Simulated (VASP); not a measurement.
# Nb2WSe5 (P4/mmm) in VASP: notebook

Nb2WSe5 is run at these levels: PBE; tasks: single point.

All numbers are computed with VASP 6.6.1; they aren't measurements. Logs are shortened: lines on timing, memory, paths and dates and some standing lists are left out, and cuts for length are marked.

## 1. The cell of the first run

It takes space group P4/mmm (No. 123, tetragonal). The conventional cell has a = 5.352 Å, b = 5.352 Å, c = 5.524 Å, α = 90.00°, β = 90.00°, γ = 90.00°. Nb (site symmetry 4/mmm) has 4 Se at 2.68 Å and 2 Nb at 2.76 Å within 3.5 Å. Within 3.5 Å of Nb (site symmetry 4/mmm) lie 4 Se at 2.68 Å and 2 Nb at 2.76 Å. Within 3.5 Å of W (site symmetry 4/mmm) lie 6 Se at 2.68 to 2.76 Å. Se (site symmetry mmm) has 2 Nb at 2.68 Å and 4 Se at 2.68 to 2.76 Å within 3.5 Å. Se (site symmetry mmm) has 2 Nb at 2.68 Å and 2 W at 2.68 Å and 2 Se at 2.76 Å within 3.5 Å. Within 3.5 Å of Se (site symmetry 4/mmm) lie 4 Se at 2.68 Å and 2 W at 2.76 Å.

The cell was generated, and may not be a known phase.

## 2. Single point, PBE

Input file INCAR:

```
SYSTEM = Nb2WSe5
  ALGO = Normal
  EDIFF = 1E-6
  ENCUT = 500
  GGA = PE
  GGA_COMPAT = .False.
  ISIF = 2
  ISMEAR = 0
  LASPH = .True.
  LCHARG = .False.
  LREAL = .False.
  LWAVE = .False.
  NBANDS = 45
  NELM = 120
  PREC = Accurate
  SIGMA = 0.15
```

Input file KPOINTS:

```
k-points
0
Gamma
  2 2 2
  0 0 0
```

Input file POSCAR:

```
Nb2WSe5
1.0
    5.3516912058      0.0000000000      0.0000000000
    0.0000000000      5.3516912058      0.0000000000
    0.0000000000      0.0000000000      5.5242790349
Nb W Se
2 1 5
Direct
    0.0000000000      0.0000000000      0.0000000000
    0.0000000000      0.0000000000      0.5000000000
    0.5000000000      0.5000000000      0.0000000000
    0.0000000000      0.5000000000      0.5000000000
    0.5000000000      0.0000000000      0.5000000000
    0.0000000000      0.5000000000      0.0000000000
    0.5000000000      0.0000000000      0.0000000000
    0.5000000000      0.5000000000      0.5000000000
```

Potentials or basis: VASP PAW PBE potentials, release 64 (Nb_sv, W_sv, Se).

The run is started by

```
> cat potpaw_PBE.64/Nb_sv/POTCAR potpaw_PBE.64/W_sv/POTCAR potpaw_PBE.64/Se/POTCAR > POTCAR
> mpirun -np 1 vasp_std > vasp.out
```

OUTCAR:

```text
SYSTEM = Nb2WSe5
   EDIFF = 1E-6
   ENCUT = 500
   GGA = PE
   ISIF = 2
   ISMEAR = 0
   LASPH = .True.
   LREAL = .False.
   NELM = 120
   PREC = Accurate

 ion  position               nearest neighbor table
   1  0.000  0.000  0.000-   6 2.68   7 2.68   6 2.68   7 2.68   2 2.76   2 2.76
   2  0.000  0.000  0.500-   4 2.68   5 2.68   4 2.68   5 2.68   1 2.76   1 2.76
   3  0.500  0.500  0.000-   6 2.68   7 2.68   7 2.68   6 2.68   8 2.76   8 2.76
   4  0.000  0.500  0.500-   2 2.68   8 2.68   2 2.68   8 2.68   6 2.76   6 2.76
   5  0.500  0.000  0.500-   2 2.68   8 2.68   8 2.68   2 2.68   7 2.76   7 2.76
   6  0.000  0.500  0.000-   1 2.68   3 2.68   1 2.68   3 2.68   4 2.76   4 2.76
   7  0.500  0.000  0.000-   1 2.68   3 2.68   3 2.68   1 2.68   5 2.76   5 2.76
   8  0.500  0.500  0.500-   4 2.68   5 2.68   5 2.68   4 2.68   3 2.76   3 2.76

  LATTYP: Found a simple tetragonal cell.
 ALAT       =     5.3516912058
 C/A-ratio  =     1.0322492129

  Lattice vectors:

 A1 = (   5.3516912058,   0.0000000000,   0.0000000000)
 A2 = (   0.0000000000,   5.3516912058,   0.0000000000)
 A3 = (   0.0000000000,   0.0000000000,   5.5242790349)

Analysis of symmetry for initial positions (statically):
=====================================================================
 Subroutine PRICEL returns:
 Original cell was already a primitive cell.

 Routine SETGRP: Setting up the symmetry group for a
 simple tetragonal supercell.

 Subroutine GETGRP returns: Found 16 space group operations
 (whereof 16 operations were pure point group operations)
 out of a pool of 16 trial point group operations.

The static configuration has the point symmetry D_4h.

Analysis of symmetry for dynamics (positions and initial velocities):
=====================================================================
 Subroutine PRICEL returns:
 Original cell was already a primitive cell.

 Routine SETGRP: Setting up the symmetry group for a
 simple tetragonal supercell.

 Subroutine GETGRP returns: Found 16 space group operations
 (whereof 16 operations were pure point group operations)
 out of a pool of 16 trial point group operations.

The dynamic configuration has the point symmetry D_4h.

 Subroutine INISYM returns: Found 16 space group operations
 (whereof 16 operations are pure point group operations),
 and found     1 'primitive' translations

[... 93 lines left out ...]
   ISIF   =      2    stress and relaxation
   ISYM   =      2    0-nonsym 1-usesym 2-fastsym
   POTIM  = 0.5000    time-step for ionic-motion
   TEBEG  =    0.0;   TEEND  =   0.0 temperature during run
   PSTRESS=    0.0 pullay stress
   NELECT =      70.0000    total number of electrons
   NUPDOWN=      -1.0000    fix difference up-down
   EMIN   =  10.00;   EMAX   =-10.00  energy-range for DOS
   EFERMI =   0.00;   METHOD = LEGACY
   ISMEAR =     0;   SIGMA  =   0.15  broadening in eV -4-tet -1-fermi 0-gaus
   EFERMI_NEDOS =   21; number of points for ismear=-14 and -15
   IALGO  =     38    algorithm
   IMIX   =      4    mixing-type and parameters
     AMIX     =   0.40;   BMIX     =  1.00
     AMIX_MAG =   1.60;   BMIX_MAG =  1.00
  volume/ion in A,a.u.               =      19.78       133.46
  Fermi-wavevector in a.u.,A,eV,Ry     =   1.247446  2.357330 21.172305  1.556120
  Thomas-Fermi vector in A             =   2.381577
   LORBIT       =      0    0 simple, 1 ext, 2 COOP (PROOUT), +10 PAW based schemes
   GGA     = PE    functional components
   LHFCALC =     F    Hartree Fock is set to
   AEXX    =    0.0000 exact exchange contribution
   IVDW    =     0    specifies the selected vdW correction
   LEPSILON=     F    determine dielectric tensor
   LRPA    =     F    only Hartree local field effects (RPA)
 non-spin polarized calculation
 Gauss-broadening in eV      SIGMA  =   0.15
  energy-cutoff  :      500.00
  volume of cell :      158.22
 maximum number of plane-waves:      4052
 NGX is ok and might be reduce to    40

 number of electron      69.9999997 magnetization

 Free energy of the ion-electron system (eV)
  ---------------------------------------------------
  ext. energy  EPLUGINS =         0.00000000
  ---------------------------------------------------
  free energy    TOTEN  =       -46.83682898 eV

  energy without entropy =      -46.65530501  energy(sigma->0) =      -46.74606699

 E-fermi :   7.8290     XC(G=0): -11.1138

 val. band max:        7.8100852143   @ k =   0.5000   0.0000   0.5000
 cond. band min:       7.8308977987   @ k =   0.5000   0.0000   0.5000
 fundamental gap:      0.0208125844
 Fermi energy:         7.8289938653

 k-point     1 :       0.0000    0.0000    0.0000
  band No.  band energies     occupation
      1     -66.7580      2.00000
      2     -47.8435      2.00000
      3     -47.5327      2.00000
      4     -31.0479      2.00000
      5     -31.0479      2.00000
      6     -30.7814      2.00000
[... 277 lines left out ...]
     44      11.7507      0.00000
     45      11.7507      0.00000

------------------------ aborting loop because EDIFF is reached ----------------------------------------

  FORCE on cell =-STRESS in cart. coord.  units (eV):
  Direction    XX          YY          ZZ          XY          YZ          ZX
  --------------------------------------------------------------------------------------
  -------------------------------------------------------------------------------------
  Total       -0.0677563     -0.0677563      0.1389360      0.0000000     -0.0000000      0.0000000
  in kB       -0.6861234     -0.6861234      1.4069144      0.0000000     -0.0000000      0.0000000
  external PRESSURE =       0.0115558 kB  Pullay stress =       0.0000000 kB

 VOLUME and BASIS-vectors are now :
 -----------------------------------------------------------------------------
  energy-cutoff  :      500.00
  volume of cell :      158.22
      direct lattice vectors                 reciprocal lattice vectors
     5.351691206  0.000000000  0.000000000     0.186856820  0.000000000  0.000000000
     0.000000000  5.351691206  0.000000000     0.000000000  0.186856820  0.000000000
     0.000000000  0.000000000  5.524279035     0.000000000  0.000000000  0.181019097

 POSITION                                       TOTAL-FORCE (eV/Angst)
 -----------------------------------------------------------------------------------
      0.00000      0.00000      0.00000         0.000000      0.000000      0.000000
      0.00000      0.00000      2.76214         0.000000      0.000000      0.000000
      2.67585      2.67585      0.00000         0.000000      0.000000      0.000000
      0.00000      2.67585      2.76214         0.000000      0.000000      0.000000
      2.67585      0.00000      2.76214         0.000000      0.000000      0.000000
      0.00000      2.67585      0.00000         0.000000      0.000000      0.000000
      2.67585      0.00000      0.00000         0.000000      0.000000      0.000000
      2.67585      2.67585      2.76214         0.000000      0.000000      0.000000
 -----------------------------------------------------------------------------------
    total drift:                               -0.000000      0.000000     -0.000000

  FREE ENERGIE OF THE ION-ELECTRON SYSTEM (eV)
  ---------------------------------------------------
  free  energy   TOTEN  =       -46.8368289780 eV

  energy  without entropy=      -46.6553050116  energy(sigma->0) =      -46.74606699
```

OSZICAR:

```text
N       E                     dE             d eps       ncg     rms          rms(c)
DAV:   1     0.683649511289E+03    0.68365E+03   -0.34917E+04   572   0.146E+03
DAV:   2     0.131247129803E+02   -0.67052E+03   -0.65051E+03   671   0.474E+02
DAV:   3    -0.448574230632E+02   -0.57982E+02   -0.55981E+02   832   0.117E+02
DAV:   4    -0.490291458419E+02   -0.41717E+01   -0.40083E+01   888   0.276E+01
DAV:   5    -0.492174301003E+02   -0.18828E+00   -0.17628E+00   848   0.478E+00    0.167E+01
DAV:   6    -0.576208707122E+02   -0.84034E+01   -0.87903E+01   615   0.168E+01    0.198E+01
DAV:   7    -0.469459959076E+02    0.10675E+02   -0.32937E+01   686   0.166E+01    0.644E+00
DAV:   8    -0.473082827497E+02   -0.36229E+00   -0.57073E+00   848   0.689E+00    0.586E+00
DAV:   9    -0.468680250405E+02    0.44026E+00   -0.29272E+00   811   0.429E+00    0.279E+00
DAV:  10    -0.468817173354E+02   -0.13692E-01   -0.61392E-01   832   0.173E+00    0.231E+00
DAV:  11    -0.468721115909E+02    0.96057E-02   -0.50165E-01   736   0.149E+00    0.192E+00
DAV:  12    -0.468422561673E+02    0.29855E-01   -0.15330E-01   744   0.820E-01    0.792E-01
DAV:  13    -0.468371982343E+02    0.50579E-02   -0.19536E-02   800   0.344E-01    0.287E-01
DAV:  14    -0.468373553335E+02   -0.15710E-03   -0.81310E-04   763   0.136E-01    0.236E-01
DAV:  15    -0.468368608404E+02    0.49449E-03   -0.75975E-04   840   0.796E-02    0.647E-02
DAV:  16    -0.468368302518E+02    0.30589E-04   -0.12777E-04   832   0.324E-02    0.150E-02
DAV:  17    -0.468368292909E+02    0.96093E-06   -0.10869E-05   664   0.127E-02    0.690E-03
DAV:  18    -0.468368289780E+02    0.31291E-06   -0.14386E-06   356   0.465E-03
   1 F= -.46836829E+02 E0= -.46746067E+02  d E =-.181524E+00
```

Run time: 50 s. Hardware: 1 thread of Intel Xeon (Emerald Rapids), shared host; peak memory 0.26 GiB.

Results:

| Quantity | Value |
| --- | --- |
| Free energy | -46.8368 eV |
| Pressure | 0.0 GPa |
| Band gap on the k mesh | zero (bands 35 and 36 overlap by 0.83 eV) |

Stress tensor (GPa, compression positive):
```
-0.07  0.00  0.00
 0.00 -0.07  0.00
 0.00  0.00  0.14
```

Levels at points of the mesh, in eV from the Fermi level:
```
           k point  band 33  band 34  band 35  band 36  band 37  band 38
(0.00, 0.00, 0.00)    -0.88    -0.84    -0.84    -0.53     0.14     0.59
(0.50, 0.00, 0.00)    -0.81    -0.13    -0.06     0.07     0.10     0.44
(0.50, 0.50, 0.00)    -0.93    -0.04    -0.04     0.25     0.37     0.64
(0.00, 0.00, 0.50)    -0.82    -0.53    -0.53     0.05     0.05     0.08
(0.50, 0.00, 0.50)    -0.24    -0.06    -0.02     0.00     0.17     0.30
(0.50, 0.50, 0.50)    -0.46    -0.37     0.30     0.30     0.38     0.52
```

Caveat: the k points lie up to 0.59 Å⁻¹ apart, too coarse for converged energies and pressures of a metal; spin-orbit coupling is left out, which moves the levels of the heavy elements.

## 3. Single point, PBE

This run uses another cell than the first one, of 26.68 Å³/atom.

Input file INCAR:

```
PREC = Accurate ; ENCUT = 500
EDIFF = 1E-6 ; ISMEAR = 0
SIGMA = 0.15 ; LREAL = False
LASPH = True ; NELM = 120
ALGO = Normal ; ISIF = 2
LWAVE = False ; LCHARG = False
GGA = PE ; NBANDS = 45
GGA_COMPAT = False
```

Input file KPOINTS:

```
regular mesh
0
Gamma
  2 2 2
```

Input file POSCAR:

```
Nb2WSe5
1.0
    5.2165596285      0.0000000000      0.0000000000
    0.0000000000      5.2165596285      0.0000000000
    0.0000000000      0.0000000000      7.8442689813
Nb W Se
2 1 5
Direct
    0.0000000000      0.5000000000      0.0000000000
    0.5000000000      0.0000000000      0.0000000000
    0.0000000000      0.0000000000      0.0000000000
    0.0000000000      0.5000000000      0.5000000000
    0.5000000000      0.0000000000      0.5000000000
    0.5000000000      0.5000000000      0.5000000000
    0.0000000000      0.0000000000      0.6907116880
    0.0000000000      0.0000000000      0.3092883120
```

Potentials or basis: VASP PAW PBE potentials, release 64 (Nb_sv, W_sv, Se).

The run is started by

```
> cat potpaw_PBE.64/Nb_sv/POTCAR potpaw_PBE.64/W_sv/POTCAR potpaw_PBE.64/Se/POTCAR > POTCAR
> mpirun -np 1 vasp_std > vasp.out
```

Run time: 90 s. Hardware: 1 thread of Intel Xeon 8481C, shared host; peak memory 0.32 GiB.

Results (log left out):

- Free energy: -41.0971 eV
- Pressure: -0.1 GPa
- Largest force: 0.004 eV/Å
- Band gap on the k mesh: zero (bands 35 and 36 overlap by 0.68 eV)

Forces in eV/Å, atoms in the order of the input:
```
Nb   0.000  0.000  0.000
Nb   0.000  0.000  0.000
W    0.000  0.000  0.000
Se   0.000  0.000  0.000
Se   0.000  0.000  0.000
Se   0.000  0.000  0.000
Se   0.000  0.000  0.004
Se   0.000  0.000 -0.004
```

Stress tensor (GPa, compression positive):
```
-0.29  0.00  0.00
 0.00 -0.29  0.00
 0.00  0.00  0.23
```

Levels at points of the mesh, in eV from the Fermi level:
```
           k point  band 30  band 31  band 32  band 33  band 34  band 35  band 36  band 37  band 38  band 39
(0.00, 0.00, 0.00)    -1.34    -1.31    -0.23    -0.23     0.01     0.19     0.39     0.39     0.51     0.51
(0.50, 0.00, 0.00)    -0.89    -0.65    -0.58    -0.58    -0.44    -0.17    -0.02     0.11     0.13     0.60
(0.50, 0.50, 0.00)    -0.93    -0.93    -0.78    -0.59    -0.59    -0.46    -0.26    -0.23     0.18     0.25
(0.00, 0.00, 0.50)    -2.16    -2.16    -2.06    -1.16     0.19     0.42     0.42     0.81     1.29     1.80
(0.50, 0.00, 0.50)    -1.24    -0.96    -0.78    -0.66    -0.11     0.01     0.03     0.17     0.18     0.68
(0.50, 0.50, 0.50)    -0.80    -0.74    -0.73    -0.65    -0.65    -0.16     0.12     0.12     0.16     0.36
```

Caveat: the k points lie up to 0.60 Å⁻¹ apart, too coarse for converged energies and pressures of a metal; spin-orbit coupling is left out, which moves the levels of the heavy elements.

The gap in the log of VASP goes by the Fermi energy; the results here count the filled bands.